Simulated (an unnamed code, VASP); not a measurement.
## YHg: VASP beside the unnamed code

File INCAR:

```
SYSTEM = YHg
PREC = Accurate
ENCUT = 520
EDIFF = 1E-7
ISMEAR = 0
SIGMA = 0.15
LREAL = .FALSE.
LASPH = .TRUE.
NELM = 80
ALGO = Fast
ISIF = 2
LWAVE = .FALSE.
LCHARG = .FALSE.
NBANDS = 18
```

Contents of KPOINTS:

```
regular mesh
0
G
  14 14 14
  0 0 0
```

File POSCAR:

```
YHg
1.0
    3.6820000000      0.0000000000      0.0000000000
    0.0000000000      3.6820000000      0.0000000000
    0.0000000000      0.0000000000      3.6820000000
Y Hg
1 1
Direct
    0.5000000000      0.5000000000      0.4456816947
    0.0000000000      0.0000000000      0.0000000000
```

Input for the unnamed code:

```yaml
crystal:
  lattice:
    - [3.682, 0.0, 0.0]
    - [0.0, 3.682, 0.0]
    - [0.0, 0.0, 3.682]
  atoms:
    - { symbol: "Y", position: [0.5, 0.5, 0.4456816947] }
    - { symbol: Hg, position: [0.0, 0.0, 0.0] }
basis:
  ecutwfc: 420
kpoints:
  mp_grid: { grid: [14, 14, 14] }
hamiltonian:
  xc: lda
scf:
  occupations: { method: gaussian, width: 0.15 }
output:
  forces: true
  stress: true
  eigenvalues: true
```

Change from the starting cell: all Y atoms moved -0.200 Å, as atom 1 along Cartesian [0 0 1].

Alike in both runs: task single point; functional LDA; k mesh 14 × 14 × 14; occupations gaussian, width 0.15 eV; no spin polarisation.

```csv
,VASP,unnamed code
version,VASP 6.6.1,unnamed code
potentials or method,"VASP PAW LDA potentials, release 64 (Y_sv, Hg)","scalar-relativistic, plane waves, PAW"
plane-wave cutoff (eV),520,420
valence electrons in the cell,23,31
```

```tsv
	VASP	unnamed code	unnamed code less VASP
gap on the k mesh at the Fermi level (eV)	none	none	-
pressure (GPa)	-2.6	-2.8	-0.22
traceless stress, the component that is largest in VASP (GPa)	-0.22	-0.20	+0.011
rms of the force components (eV/Å)	0.220	0.213	-0.0076
```

LDA's correlation is that of Perdew and Zunger in VASP and of Perdew and Wang (1992) in the unnamed code. Atom by atom the forces differ by 0.008 eV/Å (rms over components). A gap of «none» marks a metal or a gap that the smearing closes. VASP's potentials hold 23 valence electrons a cell and the unnamed code's 31, so a difference there can come from the potentials and not from the codes.

Spin-orbit coupling is off throughout.

Run times:

- unnamed code: 7.5 s of wall time on 1 thread (processor not recorded), started by `dft run input.yaml --threads 1 --pin off --max-ram 1228MiB --backend cpu --events-out ev --progress --plain --runs-dir out`.

Each time is that of a single run on a host shared with other jobs, which can slow it. A time includes anything else that the run computed. The unnamed code was a development build.
